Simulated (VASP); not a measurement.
Write the native input for VASP 6.6.1 that does the following.

```yaml
Task: single point
Functional: PBE
Potentials_or_basis: VASP PAW PBE potentials, release 64 (Zn, O)
Cutoff: 600 eV
k_mesh: 4 × 4 × 4
Occupations: gaussian, width 0.2 eV
Spin: no spin polarisation
Dipole_correction: no
Further_INCAR_settings: ALGO = Normal; EDIFF = 1e-06; NBANDS = 39
```

The structure of Zn2O lies in POSCAR:

```
Zn2O
1.0
    4.5915449069      0.0000000000      0.0000000000
    0.0000000000      4.5915449069      0.0000000000
    0.0000000000      0.0000000000      4.5915449069
Zn O
4 2
Direct
    0.7500000000      0.2500000000      0.7500000000
    0.2500000000      0.7500000000      0.7500000000
    0.7500000000      0.7500000000      0.2500000000
    0.2500000000      0.2500000000      0.2500000000
    0.0000000000      0.0000000000      0.0000000000
    0.5000000000      0.5000000000      0.5000000000
```

These files were run (other wordings do the same):

INCAR

```
SYSTEM = Zn2O
  ALGO = Normal
  EDIFF = 1E-6
  ENCUT = 600
  GGA = PE
  GGA_COMPAT = .False.
  ISIF = 2
  ISMEAR = 0
  LASPH = .True.
  LCHARG = .True.
  LELF = .True.
  LREAL = .False.
  LVHAR = .True.
  LWAVE = .False.
  NBANDS = 39
  NELM = 120
  PREC = Accurate
  SIGMA = 0.2
```

KPOINTS

```
k-points
0
Gamma
  4 4 4
  0 0 0
```

Potentials or basis: VASP PAW PBE potentials, release 64 (Zn, O).

Run with:

```sh
$ cat potpaw_PBE.64/Zn/POTCAR potpaw_PBE.64/O/POTCAR > POTCAR
$ mpirun -np 1 vasp_std > vasp.out
```

It gave:

| Quantity | Value |
| --- | --- |
| Pressure | 0.6 GPa |
| Band gap on the k mesh | zero (bands 30 and 31 overlap by 1.15 eV) |

It took 61 s on 1 thread of Intel Xeon 8481C, with other jobs on the host, peak memory 0.24 GiB.
